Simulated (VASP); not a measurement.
# InGaAs in VASP: further runs

The runs below take InGaAs through single point, with PBE+D3(BJ).

Program: VASP 6.6.1. These are calculated values, not measurements. Logs are shortened: lines on timing, memory, paths and dates and some standing lists are left out, and cuts for length are marked.

### 1 The cell of the first run

The cell holds a slab with vacuum, 3 atoms: a = 4.335 Å, b = 4.335 Å, c = 17.670 Å, α = 90.00°, β = 90.00°, γ = 120.00°.

### 2 Single point, PBE+D3(BJ), collinear spin

INCAR

```
SYSTEM = InGaAs
  ALGO = Normal
  DIPOL = 0.5 0.5 0.282
  EDIFF = 1E-6
  ENCUT = 400
  GGA = PE
  GGA_COMPAT = .False.
  IDIPOL = 3
  ISIF = 2
  ISMEAR = 0
  ISPIN = 2
  IVDW = 12
  LASPH = .True.
  LCHARG = .True.
  LDIPOL = .True.
  LELF = .True.
  LORBIT = 11
  LREAL = .False.
  LVACPOTAV = .True.
  LVHAR = .True.
  LWAVE = .False.
  MAGMOM = 0 0 1
  NBANDS = 26
  NELM = 200
  NELMDL = -8
  PREC = Accurate
  SIGMA = 0.05
```

KPOINTS

```
k-points
0
Gamma
  6 6 1
  0 0 0
```

POSCAR

```
InGaAs
1.0
    4.3353547912      0.0000000000      0.0000000000
   -2.1676773956      3.7545273836      0.0000000000
    0.0000000000      0.0000000000     17.6695326066
In As Ga
1 1 1
Direct
    0.3333333333      0.6666666667      0.2642702957
    0.6666666667      0.3333333333      0.2263783706
    0.6666666667      0.3333333333      0.3542556980
```

Potentials or basis: VASP PAW PBE potentials, release 64 (In_d, As, Ga_d).

Started as:

```console
$ cat potpaw_PBE.64/In_d/POTCAR potpaw_PBE.64/As/POTCAR potpaw_PBE.64/Ga_d/POTCAR > POTCAR
$ mpirun -np 1 vasp_std > vasp.out
```

OUTCAR:

```text
SYSTEM = InGaAs
   EDIFF = 1E-6
   ENCUT = 400
   GGA = PE
   ISIF = 2
   ISMEAR = 0
   ISPIN = 2
   IVDW = 12
   LASPH = .True.
   LORBIT = 11
   LREAL = .False.
   NELM = 200
   NELMDL = -8
   PREC = Accurate
 IVDW          = 12

 ion  position               nearest neighbor table
   1  0.333  0.667  0.264-   2 2.59   2 2.59   2 2.59   3 2.97   3 2.97   3 2.97
   2  0.667  0.333  0.226-   3 2.26   1 2.59   1 2.59   1 2.59
   3  0.667  0.333  0.354-   2 2.26   1 2.97   1 2.97   1 2.97

  LATTYP: Found a hexagonal cell.
 ALAT       =     4.3353547912
 C/A-ratio  =     4.0756831811

  Lattice vectors:

 A1 = (   4.3353547912,   0.0000000000,   0.0000000000)
 A2 = (  -2.1676773956,   3.7545273836,   0.0000000000)
 A3 = (   0.0000000000,   0.0000000000,  17.6695326066)

Analysis of symmetry for initial positions (statically):
=====================================================================
 Subroutine PRICEL returns:
 Original cell was already a primitive cell.

 Routine SETGRP: Setting up the symmetry group for a
 hexagonal supercell.

 Subroutine GETGRP returns: Found  6 space group operations
 (whereof  6 operations were pure point group operations)
 out of a pool of 24 trial point group operations.

The static configuration has the point symmetry C_3v.

Analysis of symmetry for dynamics (positions and initial velocities):
=====================================================================
 Subroutine PRICEL returns:
 Original cell was already a primitive cell.

 Routine SETGRP: Setting up the symmetry group for a
 hexagonal supercell.

 Subroutine GETGRP returns: Found  6 space group operations
 (whereof  6 operations were pure point group operations)
 out of a pool of 24 trial point group operations.

The dynamic configuration has the point symmetry C_3v.

Analysis of structural, dynamic, and magnetic symmetry:
=====================================================================
 Subroutine PRICEL returns:
 Original cell was already a primitive cell.

 Routine SETGRP: Setting up the symmetry group for a
 hexagonal supercell.

 Subroutine GETGRP returns: Found  6 space group operations
 (whereof  6 operations were pure point group operations)
 out of a pool of 24 trial point group operations.

The overall configuration has the point symmetry C_3v.

 Subroutine INISYM returns: Found  6 space group operations
 (whereof  6 operations are pure point group operations),
 and found     1 'primitive' translations

----------------------------------------------------------------------------------------

                                     Primitive cell

  volume of cell :     287.6107

  direct lattice vectors                    reciprocal lattice vectors
     4.335354791  0.000000000  0.000000000     0.230661629  0.133172554  0.000000000
    -2.167677396  3.754527384  0.000000000     0.000000000  0.266345108  0.000000000
     0.000000000  0.000000000 17.669532607     0.000000000  0.000000000  0.056594593

  length of vectors
     4.335354791  4.335354791 17.669532607     0.266345108  0.266345108  0.056594593

  position of ions in fractional coordinates (direct lattice)
     0.333333333  0.666666667  0.264270296
     0.666666667  0.333333333  0.226378371
     0.666666667  0.333333333  0.354255698

  ion indices of the primitive-cell ions
   primitive index   ion index
                 1           1
                 2           2
                 3           3

----------------------------------------------------------------------------------------

 KPOINTS: k-points

Automatic generation of k-mesh.
 Grid dimensions read from file:
 generate k-points for:    6    6    1

 Generating k-lattice:

  Cartesian coordinates                     Fractional coordinates (reciprocal lattice)
     0.038443605  0.022195426  0.000000000     0.166666667  0.000000000  0.000000000
     0.000000000  0.044390851  0.000000000     0.000000000  0.166666667  0.000000000
     0.000000000  0.000000000  0.056594593     0.000000000  0.000000000  1.000000000

  Length of vectors
     0.044390851  0.044390851  0.056594593

  Shift w.r.t. Gamma in fractional coordinates (k-lattice)
     0.000000000  0.000000000  0.000000000

 Subroutine IBZKPT returns following result:
 ===========================================

 Found      7 irreducible k-points:

 Following reciprocal coordinates:
            Coordinates               Weight
  0.000000  0.000000  0.000000      1.000000
  0.166667  0.000000  0.000000      6.000000
  0.333333  0.000000  0.000000      6.000000
  0.500000  0.000000  0.000000      3.000000
  0.166667  0.166667  0.000000      6.000000
  0.333333  0.166667  0.000000     12.000000
  0.333333  0.333333  0.000000      2.000000
   k-points           NKPTS =      7   k-points in BZ     NKDIM =      7   number of bands    NBANDS=     26
   number of dos      NEDOS =    301   number of ions     NIONS =      3
   total plane-waves  NPLWV =  94080
   dimension x,y,z NGX =    28 NGY =   28 NGZ =  120
   dimension x,y,z NGXF=    56 NGYF=   56 NGZF=  240
   ions per type =               1   1   1
   NGX,Y,Z   is equivalent  to a cutoff of  10.74, 10.74, 11.29 a.u.
   NGXF,Y,Z  is equivalent  to a cutoff of  21.47, 21.47, 22.58 a.u.
 SYSTEM =  InGaAs
   PREC   = accura    normal or accurate (medium, high low for compatibility)
   ISTART =      0    job   : 0-new  1-cont  2-samecut
   ICHARG =      2    charge: 1-file 2-atom 10-const
   ISPIN  =      2    spin polarized calculation?
   LNONCOLLINEAR =      F non collinear calculations
   LSORBIT =      F    spin-orbit coupling
   LASPH  =      T    aspherical Exc in radial PAW
   ENCUT  =  400.0 eV  29.40 Ry    5.42 a.u.   7.07  7.07 28.81*2*pi/ulx,y,z
   NELM   =    200;   NELMIN=  2; NELMDL= -8     # of ELM steps
   EDIFF  = 0.1E-05   stopping-criterion for ELM
   LREAL  =      F    real-space projection
   EDIFFG = 0.1E-04   stopping-criterion for IOM
   NSW    =      0    number of steps for IOM
   IBRION =     -1    ionic relax: 0-MD 1-quasi-New 2-CG
   NFREE  =      0    steps in history (QN), initial steepest desc. (CG)
   ISIF   =      2    stress and relaxation
   ISYM   =      2    0-nonsym 1-usesym 2-fastsym
   POTIM  = 0.5000    time-step for ionic-motion
   TEBEG  =    0.0;   TEEND  =   0.0 temperature during run
   PSTRESS=    0.0 pullay stress
   NELECT =      31.0000    total number of electrons
   NUPDOWN=      -1.0000    fix difference up-down
   EMIN   =  10.00;   EMAX   =-10.00  energy-range for DOS
   EFERMI =   0.00;   METHOD = LEGACY
   ISMEAR =     0;   SIGMA  =   0.05  broadening in eV -4-tet -1-fermi 0-gaus
   EFERMI_NEDOS =   21; number of points for ismear=-14 and -15
   IALGO  =     38    algorithm
   IMIX   =      4    mixing-type and parameters
     AMIX     =   0.40;   BMIX     =  1.00
     AMIX_MAG =   1.60;   BMIX_MAG =  1.00
  volume/ion in A,a.u.               =      95.87       646.96
  Fermi-wavevector in a.u.,A,eV,Ry     =   0.779101  1.472287  8.258713  0.606998
  Thomas-Fermi vector in A             =   1.882135
   LORBIT       =     11    0 simple, 1 ext, 2 COOP (PROOUT), +10 PAW based schemes
   GGA     = PE    functional components
   LHFCALC =     F    Hartree Fock is set to
   AEXX    =    0.0000 exact exchange contribution
   IVDW    =    12    specifies the selected vdW correction
   LEPSILON=     F    determine dielectric tensor
   LRPA    =     F    only Hartree local field effects (RPA)
 spin polarized calculation
 Gauss-broadening in eV      SIGMA  =   0.05
  energy-cutoff  :      400.00
  volume of cell :      287.61
 maximum number of plane-waves:      5247
   NGX = 15   NGY = 15   NGZ = 57

 dipolmoment           0.000000      0.000000     -0.000050 electrons x Angstroem

 number of electron      30.9999996 magnetization      -0.0006535

 number of electron      30.9999996 magnetization       0.0001516

 dipolmoment           0.000000      0.000000      0.068060 electrons x Angstroem

 Free energy of the ion-electron system (eV)
  ---------------------------------------------------
  ext. energy  EPLUGINS =         0.00000000
  ---------------------------------------------------
  free energy    TOTEN  =        -8.12885025 eV

  energy without entropy =       -8.12735531  energy(sigma->0) =       -8.12810278

 E-fermi :  -2.6054     XC(G=0):  -3.2382

 val. band max:       -2.6518880579   @ k =   0.3333   0.3333   0.0000
 cond. band min:      -2.5396984107   @ k =   0.3333   0.0000   0.0000
 fundamental gap:      0.1121896472
 Fermi energy:        -2.6054349417

 spin component 1

 k-point     1 :       0.0000    0.0000    0.0000
  band No.  band energies     occupation
      1     -17.9548      1.00000
      2     -17.9455      1.00000
      3     -17.9455      1.00000
      4     -17.7888      1.00000
      5     -17.7888      1.00000
      6     -17.0471      1.00000
[... 18 lines left out ...]
     25       3.7385      0.00000
     26       4.3721      0.00000
[... 150 lines left out ...]
      3     -17.7993      1.00000
      4     -17.7945      1.00000
      5     -17.7560      1.00000
      6     -17.0339      1.00000
[... 18 lines left out ...]
     25       5.5199      0.00000
     26       5.5251      0.00000
 Fermi energy:        -2.6054349417

 spin component 2

 k-point     1 :       0.0000    0.0000    0.0000
  band No.  band energies     occupation
      1     -17.9548      1.00000
      2     -17.9455      1.00000
      3     -17.9455      1.00000
      4     -17.7888      1.00000
      5     -17.7888      1.00000
      6     -17.0471      1.00000
[... 18 lines left out ...]
     25       3.7368      0.00000
     26       4.3721      0.00000
[... 151 lines left out ...]
      4     -17.7945      1.00000
      5     -17.7560      1.00000
      6     -17.0339      1.00000
[... 18 lines left out ...]
     25       5.5162      0.00000
     26       5.5179      0.00000

------------------------ aborting loop because EDIFF is reached ----------------------------------------

 Edisp (eV)   -0.50246

 E8    (eV) :    -0.2471

  FORCE on cell =-STRESS in cart. coord.  units (eV):
  Direction    XX          YY          ZZ          XY          YZ          ZX
  --------------------------------------------------------------------------------------
  -------------------------------------------------------------------------------------
  Total       0.43776     0.43776     9.92352     0.00000     0.00000     0.00000
  in kB       2.43863     2.43863    55.28041     0.00000     0.00000     0.00000
  external pressure =       20.05 kB  Pullay stress =        0.00 kB

 VOLUME and BASIS-vectors are now :
 -----------------------------------------------------------------------------
  energy-cutoff  :      400.00
  volume of cell :      287.61
      direct lattice vectors                 reciprocal lattice vectors
     4.335354791  0.000000000  0.000000000     0.230661629  0.133172554  0.000000000
    -2.167677396  3.754527384  0.000000000     0.000000000  0.266345108  0.000000000
     0.000000000  0.000000000 17.669532607     0.000000000  0.000000000  0.056594593

 POSITION                                       TOTAL-FORCE (eV/Angst)
 -----------------------------------------------------------------------------------
     -0.00000      2.50302      4.66953         0.000000      0.000000      0.701909
      2.16768      1.25151      4.00000        -0.000000      0.000000     -4.921568
      2.16768      1.25151      6.25953        -0.000000     -0.000000      4.219659
 -----------------------------------------------------------------------------------
    total drift:                               -0.000003      0.000002     -0.000959

  FREE ENERGIE OF THE ION-ELECTRON SYSTEM (eV)
  ---------------------------------------------------
  free  energy   TOTEN  =        -8.6313133924 eV

  energy  without entropy=       -8.6298184528  energy(sigma->0) =       -8.63056592

 vacuum level on the upper side and lower side of the slab         3.068         2.312

 total charge

# of ion       s       p       d       tot
------------------------------------------
    1        0.853   0.719   9.879  11.451
    2        1.245   1.596   0.041   2.882
    3        1.082   0.570   9.967  11.619
--------------------------------------------------
tot          3.179   2.886  19.887  25.951

 magnetization (x)

# of ion       s       p       d       tot
------------------------------------------
    1        0.000   0.000  -0.000   0.000
    2       -0.000   0.000  -0.000   0.000
    3        0.000   0.000  -0.000   0.000
--------------------------------------------------
tot          0.000   0.000  -0.000   0.000
```

It took 5.2 min on 1 thread of Intel Xeon 8259CL, shared host; peak memory 0.4 GiB.

What came out:

```
Free energy                                           : -8.6313 eV
Largest force                                         : 4.922 eV/Å
Net moment                                            : 0.00 μB per cell
Valence electrons inside the program's atomic spheres : In 11.45; As 2.88; Ga 11.62
Dispersion energy per atom                            : -0.167 eV
```

Forces on the atoms (eV/Å):
```
In   0.000  0.000  0.702
As   0.000  0.000 -4.922
Ga   0.000  0.000  4.220
```

Caveat: spin-orbit coupling is left out, which moves the levels of the heavy elements.

### 3 Single point, PBE+D3(BJ), collinear spin

INCAR

```
SYSTEM = InGaAs
PREC = Accurate
ENCUT = 400
EDIFF = 1E-6
ISMEAR = 0
SIGMA = 0.05
LREAL = .False.
LASPH = .True.
NELM = 200
ALGO = Normal
ISIF = 2
LWAVE = .False.
LCHARG = .False.
ISPIN = 2
MAGMOM = 0 0 1
LORBIT = 11
LDIPOL = .True.
IDIPOL = 3
DIPOL = 0.5 0.5 0.304
GGA = PE
IVDW = 12
NBANDS = 26
GGA_COMPAT = .False.
NELMDL = -8
```

KPOINTS

```
Automatic mesh
0
Gamma
  6 6 1
  0 0 0
```

Edit POSCAR of step 2 so:

```diff
@@ -10,2 +10,2 @@
     0.6666666667      0.3333333333      0.2263783706
-    0.6666666667      0.3333333333      0.3542556980
+    0.6666666667      0.3333333333      0.4221692092
```

Potentials or basis: VASP PAW PBE potentials, release 64 (In_d, As, Ga_d).

Started as:

```console
$ cat potpaw_PBE.64/In_d/POTCAR potpaw_PBE.64/As/POTCAR potpaw_PBE.64/Ga_d/POTCAR > POTCAR
$ mpirun -np 1 vasp_std > vasp.out
```

Run time: 4.7 min. Hardware: 1 thread of Intel Xeon 8259CL, shared host; peak memory 0.4 GiB.

Results (log left out):

* Free energy: -9.5308 eV
* Largest force: 0.709 eV/Å
* Net moment: 0.00 μB per cell
* Valence electrons inside the program's atomic spheres: In 11.42; As 2.75; Ga 11.35
* Dispersion energy per atom: -0.200 eV

Forces in eV/Å, atoms in the order of the input:
```
In   0.000  0.000  0.671
As   0.000  0.000  0.038
Ga   0.000  0.000 -0.709
```

Levels at points of the mesh, in eV from the Fermi level:
Spin up:
| k point | band 14 | band 15 | band 16 | band 17 | band 18 | band 19 |
| --- | --- | --- | --- | --- | --- | --- |
| (0.00, 0.00, 0.00) | -0.80 | -0.80 | 0.00 | 1.10 | 3.39 | 3.47 |
| (0.50, 0.00, 0.00) | -2.04 | -1.39 | -0.71 | 1.25 | 2.24 | 2.43 |
Spin down:
| k point | band 13 | band 14 | band 15 | band 16 | band 17 | band 18 | band 19 | band 20 |
| --- | --- | --- | --- | --- | --- | --- | --- | --- |
| (0.00, 0.00, 0.00) | -2.84 | -0.80 | -0.80 | 0.00 | 1.10 | 3.39 | 3.47 | 3.47 |
| (0.50, 0.00, 0.00) | -4.96 | -2.04 | -1.39 | -0.71 | 1.25 | 2.24 | 2.43 | 2.50 |

Caveat: spin-orbit coupling is left out, which moves the levels of the heavy elements.

### 4 Single point, PBE+D3(BJ), collinear spin

INCAR

```
SYSTEM = InGaAs
  PREC = Accurate
  ENCUT = 400
  EDIFF = 1E-6
  ISMEAR = 0
  SIGMA = 0.05
  LREAL = .False.
  LASPH = .True.
  NELM = 200
  ALGO = Normal
  ISIF = 2
  LWAVE = .False.
  LCHARG = .False.
  ISPIN = 2
  MAGMOM = 0 0 1
  LORBIT = 11
  LDIPOL = .True.
  IDIPOL = 3
  DIPOL = 0.5 0.5 0.321
  GGA = PE
  IVDW = 12
  NBANDS = 26
  GGA_COMPAT = .False.
  NELMDL = -8
```

KPOINTS

```
regular mesh
0
Gamma
  6 6 1
  0 0 0
```

Edit POSCAR of step 3 so:

```diff
@@ -10,2 +10,2 @@
     0.6666666667      0.3333333333      0.2263783706
-    0.6666666667      0.3333333333      0.4221692092
+    0.6666666667      0.3333333333      0.4731043425
```

Started as:

```console
$ cat potpaw_PBE.64/In_d/POTCAR potpaw_PBE.64/As/POTCAR potpaw_PBE.64/Ga_d/POTCAR > POTCAR
$ mpirun -np 1 vasp_std > vasp.out
```

It took 6.8 min on 1 thread of Intel Xeon 8259CL, shared host; peak memory 0.41 GiB.

The run converged. Its results:

| Property | Result |
| --- | --- |
| Free energy | -8.9125 eV |
| Largest force | 0.524 eV/Å |
| Net moment | 0.00 μB per cell |
| Valence electrons inside the program's atomic spheres | In 11.41; As 2.75; Ga 11.33 |
| Dispersion energy per atom | -0.180 eV |

Forces in eV/Å, atoms in the order of the input:
```
In   0.000  0.000  0.393
As   0.000  0.000  0.131
Ga   0.000  0.000 -0.524
```

Levels at points of the mesh, in eV from the Fermi level:
Spin up:
| k point | band 11 | band 12 | band 13 | band 14 | band 15 | band 16 | band 17 | band 18 | band 19 | band 20 |
| --- | --- | --- | --- | --- | --- | --- | --- | --- | --- | --- |
| (0.00, 0.00, 0.00) | -11.25 | -6.15 | -3.16 | -0.84 | -0.84 | 0.01 | 0.20 | 2.76 | 3.26 | 3.26 |
| (0.50, 0.00, 0.00) | -10.18 | -5.83 | -5.22 | -2.08 | -1.41 | -0.70 | 0.95 | 1.41 | 1.94 | 2.29 |
Spin down:
| k point | band 12 | band 13 | band 14 | band 15 | band 16 | band 17 | band 18 | band 19 |
| --- | --- | --- | --- | --- | --- | --- | --- | --- |
| (0.00, 0.00, 0.00) | -6.15 | -3.16 | -0.84 | -0.84 | 0.01 | 0.20 | 2.75 | 3.26 |
| (0.50, 0.00, 0.00) | -5.83 | -5.23 | -2.08 | -1.41 | -0.71 | 0.95 | 1.41 | 1.94 |

Caveat: spin-orbit coupling is left out, which moves the levels of the heavy elements.

### 5 Single point, PBE+D3(BJ), collinear spin

INCAR

```
ALGO = Normal
DIPOL = 0.5 0.5 0.270
EDIFF = 1E-6
ENCUT = 400
GGA = PE
GGA_COMPAT = False
IDIPOL = 3
ISIF = 2
ISMEAR = 0
ISPIN = 2
IVDW = 12
LASPH = True
LCHARG = True
LDIPOL = True
LELF = True
LORBIT = 11
LREAL = False
LVACPOTAV = True
LVHAR = True
LWAVE = False
MAGMOM = 0 0 1
NBANDS = 26
NELM = 200
NELMDL = -8
PREC = Accurate
SIGMA = 0.05
```

KPOINTS

```
k-points
0
Gamma
  6 6 1
```

Edit POSCAR of step 4 so:

```diff
@@ -10,2 +10,2 @@
     0.6666666667      0.3333333333      0.2263783706
-    0.6666666667      0.3333333333      0.4731043425
+    1.0000000000      0.0000000000      0.3202989424
```

Started as:

```console
$ cat potpaw_PBE.64/In_d/POTCAR potpaw_PBE.64/As/POTCAR potpaw_PBE.64/Ga_d/POTCAR > POTCAR
$ mpirun -np 1 vasp_std > vasp.out
```

It took 8.5 min on 1 thread of Intel Xeon 8259CL, shared host; peak memory 0.42 GiB.

The run converged. Its results:

| Quantity | Value |
| --- | --- |
| Free energy | -8.8443 eV |
| Largest force | 1.489 eV/Å |
| Net moment | 0.00 μB per cell |
| Valence electrons inside the program's atomic spheres | In 11.60; As 2.77; Ga 11.58 |
| Dispersion energy per atom | -0.175 eV |

Forces on the atoms (eV/Å):
```
In   0.000  0.000 -0.084
As   0.000  0.000 -1.405
Ga   0.000  0.000  1.489
```

Levels at points of the mesh, in eV from the Fermi level:
Spin up:
```
           k point  band 12  band 13  band 14  band 15  band 16  band 17  band 18  band 19  band 20  band 21
(0.00, 0.00, 0.00)    -6.40    -1.59    -1.59    -0.79    -0.40     0.82     0.82     2.24     3.90     4.22
(0.50, 0.00, 0.00)    -7.85    -4.19    -3.52    -2.19    -0.32     1.53     2.98     4.21     5.05     6.18
```
Spin down:
```tsv
k point	band 14	band 15	band 16	band 17	band 18	band 19
(0.00, 0.00, 0.00)	-1.59	-0.79	-0.40	0.82	0.82	2.25
(0.50, 0.00, 0.00)	-3.52	-2.19	-0.32	1.53	2.98	4.21
```

Caveat: spin-orbit coupling is left out, which moves the levels of the heavy elements.

### 6 Summary

```csv
cell,gap on the mesh (eV),moment (μB),largest force (eV/Å)
"as given, atomic positions A",none,0.00,4.92
"as given, atomic positions B",none,0.00,0.71
"as given, atomic positions C",none,0.00,0.52
"as given, atomic positions D",none,0.00,1.49
```

Alike in all rows: task single point; level PBE+D3(BJ); potentials or basis VASP PAW PBE potentials, release 64 (In_d, As, Ga_d); spin collinear; k mesh 6 × 6 × 1; cutoff (eV) 400; smearing gaussian 0.05 eV.

Caveats: spin-orbit coupling is left out, which moves the levels of the heavy elements.

Total energies depend on the potentials used, so only differences within one code and one set of settings carry meaning.
